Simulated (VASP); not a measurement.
Input of a VASP 6.6.1 run:

File INCAR:

```
SYSTEM = PrHRh3
PREC = Accurate
ENCUT = 500
EDIFF = 1E-6
ISMEAR = 0
SIGMA = 0.2
LREAL = .False.
LASPH = .True.
NELM = 200
ALGO = Normal
ISIF = 2
LWAVE = .False.
LCHARG = .True.
GGA = PE
LELF = .True.
LVHAR = .True.
NBANDS = 36
GGA_COMPAT = .False.
LMAXMIX = 6
```

KPOINTS

```
regular mesh
0
Gamma
  4 4 4
  0 0 0
```

POSCAR

```
PrHRh3
1.0
    4.1689870908      0.0000000000      0.0008403111
    0.0000000000      4.1675660625      0.0000000000
   -0.0022868668      0.0000000000      4.1683424231
Pr H Rh
1 1 3
Direct
    0.9960146707      0.0000000000      0.0039488171
    0.4525045526      0.5000000000      0.4714771217
    0.4974158967      0.0000000000      0.5050075752
    0.9965972343      0.5000000000      0.5050832104
    0.4974646757      0.5000000000      1.0044813056
```

Potentials or basis: VASP PAW PBE potentials, release 64 (Pr_3, H, Rh_pv), 4f in core.

Command:

```sh
$ cat potpaw_PBE.64/Pr_3/POTCAR potpaw_PBE.64/H/POTCAR potpaw_PBE.64/Rh_pv/POTCAR > POTCAR
$ mpirun -np 1 vasp_std > vasp.out
```

(1) Estimate the band gap on the k mesh.

(2) What does it give for the largest force?

(3) Estimate the pressure.

Results:

(1) zero (an odd number of electrons rules out a gap without spin polarisation).

(2) 0.047 eV/Å.

(3) 0.2 GPa.

Caveat: the k points lie up to 0.38 Å⁻¹ apart, too coarse for converged energies and pressures of a metal; spin-orbit coupling is left out, which moves the levels of the heavy elements; the 4f electrons are frozen in the core, so they carry no moment and show no levels.

The PBE single point behind this (5 atoms in its input) needed 54 s (wall time) on one MPI rank of Intel Xeon Platinum 8488C (Sapphire Rapids). The host was shared, so the time is rough.
